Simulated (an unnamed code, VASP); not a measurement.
## Two plane-wave programs on MoS2

```
CELL_PARAMETERS angstrom
3.19486 0.00000 0.00000
-1.59743 2.76683 0.00000
0.00000 0.00000 7.03064
ATOMIC_POSITIONS crystal
Mo 0.00000 0.00000 0.50000
S 0.33333 0.66667 0.27495
S 0.66667 0.33333 0.72505
```

Alike in both runs: functional PBE; k mesh 18 × 18 × 8; occupations gaussian, width 0.1 eV; no spin polarisation.

The unnamed code relaxed the structure, and its values are those at the end. VASP's run is a single point on that final structure, the one shown.

|  | VASP | unnamed code |
| --- | --- | --- |
| version | VASP 6.6.1 | unnamed code |
| potentials or method | VASP PAW PBE potentials, release 64 (Mo_sv, S) | scalar-relativistic, plane waves, PAW |
| plane-wave cutoff (eV) | 520 | 420 |
| valence electrons in the cell | 26 | 26 |

The unnamed code gave:

| Item | Value |
| --- | --- |
| gap on the k mesh at the Fermi level (eV) | none |
| pressure (GPa) | 0.0 |
| rms of the force components (eV/Å) | 0.001 |

Estimate VASP's values.

gap on the k mesh at the Fermi level (eV): none; pressure (GPa): -0.1; rms of the force components (eV/Å): 0.003.

A gap of «none» marks a metal or a gap that the smearing closes.

Cost of the runs:

- unnamed code: 86 s of wall time on 1 thread of an Intel Xeon 6975P-C (Granite Rapids), started by `dft run input.yaml --threads 1 --pin off --max-ram 2560MiB --backend cpu --events-out ev --progress --plain --runs-dir out`.

Each time is that of a single run on a shared host, so it is rough. The unnamed code's time covers its whole relaxation, of 13 steps. The unnamed code was a development build.
